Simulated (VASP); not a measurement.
## WS2: single point with PBEsol+D4

The system is WS2, a slab with vacuum.

```
CELL_PARAMETERS angstrom
3.13074 0.00000 0.00000
-1.56537 2.71130 0.00000
0.00000 0.00000 33.01524
ATOMIC_POSITIONS crystal
S 0.33333 0.66667 0.53496
S 0.33333 0.66667 0.63306
W 0.66667 0.33333 0.58604
```

```yaml
Program: VASP 6.6.1
Task: single point
Functional: PBEsol
Dispersion: D4
Potentials_or_basis: VASP PAW PBE potentials, release 64 (S, W_sv)
Cutoff: 400 eV
k_mesh: 12 × 12 × 1
Occupations: gaussian, width 0.04 eV
Spin: no spin polarisation
```

```yaml
Largest_force: 2.031 eV/Å
Band_gap_on_the_k_mesh: 1.78 eV (least direct gap 2.13 eV)
Dispersion_energy_per_atom: -0.174 eV
Ionisation_potential_of_the_upper_face: 5.67 eV
```

Forces on the atoms (eV/Å):
```
S    0.000  0.000  1.862
S    0.000  0.000  0.169
W    0.000  0.000 -2.031
```

Levels at points of the mesh, in eV from the valence-band top:
```tsv
k point	band 10	band 11	band 12	band 13	band 14	band 15	band 16	band 17
(0.00, 0.00, 0.00)	-2.41	-1.26	-1.26	-0.32	2.81	2.81	3.24	3.24
(0.50, 0.00, 0.00)	-3.25	-2.35	-0.98	-0.98	3.11	3.31	3.96	4.65
```

It took 110 s on 1 thread of Intel(R) Xeon(R) Processor (Emerald Rapids), on a shared host, peak memory 0.29 GiB.

Caveat: the PAW data sets were made with another functional, which shifts forces and pressure a little; spin-orbit coupling is left out, which moves the levels of the heavy elements.
